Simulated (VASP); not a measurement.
A run of VASP 6.6.1 is set up as follows.

File INCAR:

```
SYSTEM = KMgH3
ALGO = Normal
EDIFF = 1E-6
ENCUT = 520
ISIF = 2
ISMEAR = 0
LASPH = .True.
LCHARG = .False.
LREAL = .False.
LWAVE = .False.
NBANDS = 15
NELM = 60
PREC = Accurate
SIGMA = 0.01
```

The input KPOINTS:

```
k-points
0
Gamma
  4 4 4
  0 0 0
```

The input POSCAR:

```
KMgH3
1.0
    4.0250000000      0.0000000000      0.0000000000
    0.0000000000      4.0250000000      0.0000000000
    0.0000000000      0.0000000000      4.0250000000
K Mg H
1 1 3
Direct
    0.0000000000      0.0000000000      0.0000000000
    0.5000000000      0.5000000000      0.5000000000
    0.0000000000      0.5000000000      0.5049689441
    0.5000000000      0.0000000000      0.5000000000
    0.5000000000      0.5000000000      0.0000000000
```

Potentials or basis: VASP PAW LDA potentials, release 64 (K_sv, Mg, H).

The run is started by

```sh
$ cat potpaw_LDA.64/K_sv/POTCAR potpaw_LDA.64/Mg/POTCAR potpaw_LDA.64/H/POTCAR > POTCAR
$ mpirun -np 1 vasp_std > vasp.out
```

**Question.** Estimate the largest force.

**Answer.** 0.028 eV/Å.

**Question.** Estimate the band gap on the k mesh.

**Answer.** 2.05 eV, indirect (least direct gap 4.22 eV).

Forces on the atoms (eV/Å):
```
K    0.000  0.000  0.003
Mg   0.000  0.000  0.010
H    0.000  0.000 -0.028
H    0.000  0.000  0.000
H    0.000  0.000  0.016
```

A k mesh can miss the band edges. As with any semilocal functional, this LDA gap is likely too small.

The LDA single point behind this (5 atoms in its input) took 8.6 s of wall time on one MPI rank of Intel Xeon 6975P-C (Granite Rapids). The host was shared, so the time is rough.
